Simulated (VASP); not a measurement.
## HPbNO4: single point with PBE

The system is HPbNO4.

```
CELL_PARAMETERS angstrom
6.43453 0.00000 0.00872
0.00000 4.11089 0.00000
-3.14884 0.00000 7.72026
ATOMIC_POSITIONS crystal
H 0.29162 0.06933 0.52690
H 0.70971 0.57260 0.47212
Pb 0.98469 0.60434 0.29163
Pb 0.01450 0.10714 0.70727
N 0.59247 0.36848 0.79536
N 0.40733 0.86107 0.20461
O 0.12711 0.08565 0.46166
O 0.41234 0.46449 0.80249
O 0.78134 0.46710 0.89197
O 0.58915 0.16638 0.67478
O 0.87437 0.58104 0.54770
O 0.58903 0.97521 0.19996
O 0.22367 0.96031 0.10983
O 0.41363 0.65088 0.32600
```

| Item | Value |
| --- | --- |
| Program | VASP 6.6.1 |
| Task | single point |
| Functional | PBE |
| Potentials or basis | VASP PAW PBE potentials, release 64 (H, Pb_d, N, O) |
| Cutoff | 520 eV |
| k mesh | 2 × 3 × 2 |
| Occupations | fermi-dirac, width 0.05 eV |
| Spin | no spin polarisation |

```
Pressure               : 0.5 GPa
Largest force          : 2.503 eV/Å
Band gap on the k mesh : 3.22 eV (least direct gap 3.31 eV)
```

Forces in eV/Å, atoms in the order of the input:
```
H    0.112  0.217 -0.256
H    0.223  0.134  0.697
Pb   0.096 -0.032  0.293
Pb  -0.201 -0.184  0.093
N    0.727 -0.504 -1.217
N    1.081 -0.332  2.233
O    0.191 -0.171 -0.095
O   -0.496  0.241  0.381
O    0.169  0.575  1.062
O   -0.492 -0.353 -0.157
O   -0.453  0.099 -0.845
O   -0.323 -0.589 -0.039
O   -1.346  0.706 -1.666
O    0.713  0.192 -0.484
```

Stress tensor (GPa, compression positive):
```
 0.44 -0.80  0.81
-0.80  0.26  0.18
 0.81  0.18  0.71
```

Levels at points of the mesh, in eV from the valence-band top:
| k point | band 41 | band 42 | band 43 | band 44 | band 45 | band 46 | band 47 | band 48 |
| --- | --- | --- | --- | --- | --- | --- | --- | --- |
| (0.00, 0.00, 0.00) | -1.24 | -0.33 | -0.21 | -0.14 | 3.33 | 3.55 | 4.66 | 4.78 |
| (0.50, 0.00, 0.00) | -1.17 | -0.59 | -0.28 | 0.00 | 3.51 | 3.69 | 3.95 | 4.50 |
| (0.00, 0.00, 0.50) | -1.20 | -0.43 | -0.33 | -0.04 | 3.43 | 3.62 | 4.57 | 4.66 |
| (0.50, 0.00, 0.50) | -1.07 | -0.49 | -0.36 | -0.11 | 3.46 | 3.61 | 4.39 | 4.55 |

Wall time 100 s on 1 thread of Intel(R) Xeon(R) Platinum 8259CL CPU @ 2.50GHz (Skylake/Cascade Lake), with other jobs on the host, peak memory 0.34 GiB.

Caveat: the k points lie up to 0.53 Å⁻¹ apart; the standard files for N, O and F lose accuracy on very short bonds; spin-orbit coupling is left out, which moves the levels of the heavy elements; forces of over 1 eV/Å act on the atoms, so gaps and moduli don't describe the material at rest. A k mesh can miss the band edges.
